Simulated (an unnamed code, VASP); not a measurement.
# Ni: VASP beside the unnamed code

INCAR

```
ALGO = Normal
EDIFF = 1E-6
ENCUT = 520
GGA = CA
ISIF = 2
ISMEAR = -1
ISPIN = 2
LASPH = True
LCHARG = False
LMAXMIX = 4
LORBIT = 11
LREAL = False
LWAVE = False
MAGMOM = 0.463
NBANDS = 15
NELM = 150
PREC = Accurate
SIGMA = 0.05
```

The input KPOINTS:

```
k-points
0
Gamma
  23 23 23
```

Contents of POSCAR:

```
Ni
1.0
    2.2600048197      0.0000000000      0.0000000000
    0.0000000000      2.2600048197      0.0000000000
    0.0000000000      0.0000000000      2.2600048197
Ni
1
Direct
    0.0000000000      0.0000000000      0.0000000000
```

Input for the unnamed code:

```yaml
crystal:
  lattice:
    - [2.2600048197, 0.0, 0.0]
    - [0.0, 2.2600048197, 0.0]
    - [0.0, 0.0, 2.2600048197]
  atoms:
    - { symbol: Ni, position: [0.0, 0.0, 0.0], spin: 0.463 }
hamiltonian:
  xc: lda
  pseudopotentials:
    kind: paw
    paw:
      Ni: "pseudopotentials/Ni.paw"
basis:
  ecutwfc: 420
  fft_grid_basis: typed
kpoints:
  mp_grid: { grid: [23, 23, 23], shift: [0, 0, 0] }
magnetization:
  spin_polarized: true
scf:
  occupations: { method: fermi_dirac, width: 0.05 }
output:
  stress: true
```

Alike in both runs: task single point; functional LDA; k mesh 23 × 23 × 23; occupations fermi-dirac, width 0.05 eV; collinear spin.

|  | VASP | unnamed code |
| --- | --- | --- |
| version | VASP 6.6.1 | unnamed code |
| potentials or method | VASP PAW LDA potentials, release 64 (Ni), cutoff 520 eV | plane waves (420 eV) with PAW, scalar-relativistic |
| valence electrons in the cell | 10 | 18 |

```tsv
	VASP	unnamed code	unnamed code less VASP
pressure (GPa)	-0.3	0.0	+0.28
net moment per atom (μB)	0.42	0.46	+0.038
size of the moment on the site where the two differ most (μB)	0.42	0.46	+0.044
```

LDA's correlation is that of Perdew and Zunger in VASP and of Perdew and Wang (1992) in the unnamed code. Site moments also hang on the region over which each program counts them. VASP's potentials hold 10 valence electrons a cell and the unnamed code's 18, so a difference there can come from the potentials and not from the codes.
